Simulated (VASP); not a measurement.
Set up this calculation in VASP 6.6.1, as the native input.

* Task: single point
* Functional: PBEsol
* Potentials or basis: VASP PAW PBE potentials, release 64 (O, Cd, Te)
* Cutoff: 520 eV
* k mesh: 2 × 2 × 2
* Occupations: fermi-dirac, width 0.052 eV
* Spin: no spin polarisation
* Dipole correction: no
* Further INCAR settings: LREAL = Auto; ALGO = Normal; EDIFF = 1e-07; NBANDS = 86

The structure of Cd2TeO lies in POSCAR:

```
Cd2TeO
1.0
    8.4102701457      0.0000000000      0.0000000000
    0.0000000000      8.4102701457      0.0000000000
    0.0000000000      0.0000000000      5.4007118079
O Cd Te
4 8 4
Direct
   -0.0070369916     -0.0102794558      0.0040272469
   -0.0079010542      0.5091215771     -0.0015181332
    0.4940584462     -0.0085130440     -0.0170192381
    0.5031928733      0.4967393351     -0.0255708886
    0.0011030561      0.2490345689      0.8432714357
    0.2504760208      0.0063776786      0.1648610464
   -0.0009886722      0.7534046933      0.8437702588
    0.2529620289      0.4964001070      0.1589766369
    0.5042557405      0.2469093102      0.8386807445
    0.7439606447      0.0022424963      0.1573755516
    0.5001405338      0.7547303345      0.8314455871
    0.7498237144      0.5044362341      0.1582246990
    0.2493512056      0.2468540206      0.4945914715
    0.2544260723      0.7510109533      0.5102790332
    0.7478235409      0.2450012858      0.4996409910
    0.7490900876      0.7468307071      0.5035041855
```

One way to write it, as run:

INCAR

```
PREC = Accurate ; ENCUT = 520
EDIFF = 1E-7 ; ISMEAR = -1
SIGMA = 0.052 ; LREAL = Auto
LASPH = True ; NELM = 60
ALGO = Normal ; ISIF = 2
LWAVE = False ; LCHARG = False
GGA = PS ; NBANDS = 86
```

KPOINTS

```
regular mesh
0
Gamma
  2 2 2
```

Potentials or basis: VASP PAW PBE potentials, release 64 (O, Cd, Te).

Run with:

```console
$ cat potpaw_PBE.64/O/POTCAR potpaw_PBE.64/Cd/POTCAR potpaw_PBE.64/Te/POTCAR > POTCAR
$ mpirun -np 1 vasp_std > vasp.out
```

It gave:

* Pressure: -0.4 GPa
* Largest force: 0.880 eV/Å
* Band gap on the k mesh: zero (bands 72 and 73 overlap by 0.11 eV)

Caveat: the k points lie up to 0.58 Å⁻¹ apart; semilocal functionals underestimate gaps, and a narrow one can read as zero; the PAW data sets were made with another functional, which shifts forces and pressure a little; spin-orbit coupling is left out, which moves the levels of the heavy elements.

Wall time 3.8 min on 1 thread of Intel(R) Xeon(R) 6975P-C (Granite Rapids), on a shared host, peak memory 0.48 GiB.
